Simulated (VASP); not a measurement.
Set up this calculation in VASP 6.6.1, as the native input.

```yaml
Task: single point
Functional: PBE
Potentials_or_basis: VASP PAW PBE potentials, release 64 (Hf_pv, N)
Cutoff: 520 eV
k_mesh: 6 × 6 × 6
Occupations: gaussian, width 0.1 eV
Spin: no spin polarisation
Dipole_correction: no
Further_INCAR_settings: ALGO = Normal; EDIFF = 1e-07; NBANDS = 48
```

The structure of Hf7N lies in POSCAR:

```
Hf7N
1.0
    4.2228813163      2.4380816647      2.6125971924
   -4.2228813163      2.4380816647      2.6125971924
    0.0000000000     -4.8761633294      2.6125971924
Hf N
7 1
Direct
    0.2192487574      0.3498297431      0.9264803378
    0.9264803378      0.2192487574      0.3498297431
    0.6501702569      0.0735196622      0.7807512426
    0.0735196622      0.7807512426      0.6501702569
    0.7807512426      0.6501702569      0.0735196622
    0.3498297431      0.9264803378      0.2192487574
    0.5000000000      0.5000000000      0.5000000000
    0.0000000000      0.0000000000      0.0000000000
```

The input as run:

INCAR

```
SYSTEM = Hf7N
PREC = Accurate
ENCUT = 520
EDIFF = 1E-7
ISMEAR = 0
SIGMA = 0.1
LREAL = .FALSE.
LASPH = .TRUE.
NELM = 80
ALGO = Normal
ISIF = 2
LWAVE = .FALSE.
LCHARG = .FALSE.
GGA = PE
NBANDS = 48
```

KPOINTS

```
Automatic mesh
0
G
  6 6 6
  0 0 0
```

Potentials or basis: VASP PAW PBE potentials, release 64 (Hf_pv, N).

Command:

```console
$ cat potpaw_PBE.64/Hf_pv/POTCAR potpaw_PBE.64/N/POTCAR > POTCAR
$ mpirun -np 1 vasp_std > vasp.out
```

It gave:

```json
{"Pressure": "-0.7 GPa", "Largest force": "0.063 eV/Å", "Band gap on the k mesh": "zero (an odd number of electrons rules out a gap without spin polarisation)"}
```

Caveat: spin-orbit coupling is left out, which moves the levels of the heavy elements.

It took 8.7 min on 1 thread of Intel(R) Xeon(R) Platinum 8488C (Sapphire Rapids) (shared host), peak memory 0.39 GiB.
